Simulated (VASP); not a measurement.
CsBr, 2 atoms in the cell. The structure is cubic, space group Pm-3m (No. 221). Conventional cell: a = 4.326 Å, b = 4.326 Å, c = 4.326 Å, α = 90.00°, β = 90.00°, γ = 90.00°. Cs (site symmetry m-3m) has 8 Br at 3.75 Å and 6 Cs at 4.33 Å within 4.9 Å. Br (site symmetry m-3m) has 8 Cs at 3.75 Å and 6 Br at 4.33 Å within 4.9 Å. 

| Item | Value |
| --- | --- |
| Program | VASP 6.6.1 |
| Task | single point |
| Functional | PBEsol |
| Potentials or basis | VASP PAW PBE potentials, release 64 (Cs_sv, Br) |
| Cutoff | 500 eV |
| k mesh | 6 × 6 × 6 |
| Occupations | fermi-dirac, width 0.02 eV |
| Spin | no spin polarisation |
| Dipole correction | no |
| Further INCAR settings | ALGO = Normal; EDIFF = 1e-06; NBANDS = 15 |

Potentials or basis: VASP PAW PBE potentials, release 64 (Cs_sv, Br).

Launch:

```console
$ cat potpaw_PBE.64/Cs_sv/POTCAR potpaw_PBE.64/Br/POTCAR > POTCAR
$ mpirun -np 1 vasp_std > vasp.out
```

Hardware: 1 thread of Intel Xeon 8259CL, with other jobs on the host.

Problem. Estimate the wall time of this run.

Solution. It took 20 s on 1 thread of Intel Xeon 8259CL, on a shared host, peak memory 0.18 GiB. Counts: scf iterations 12, k points 20.
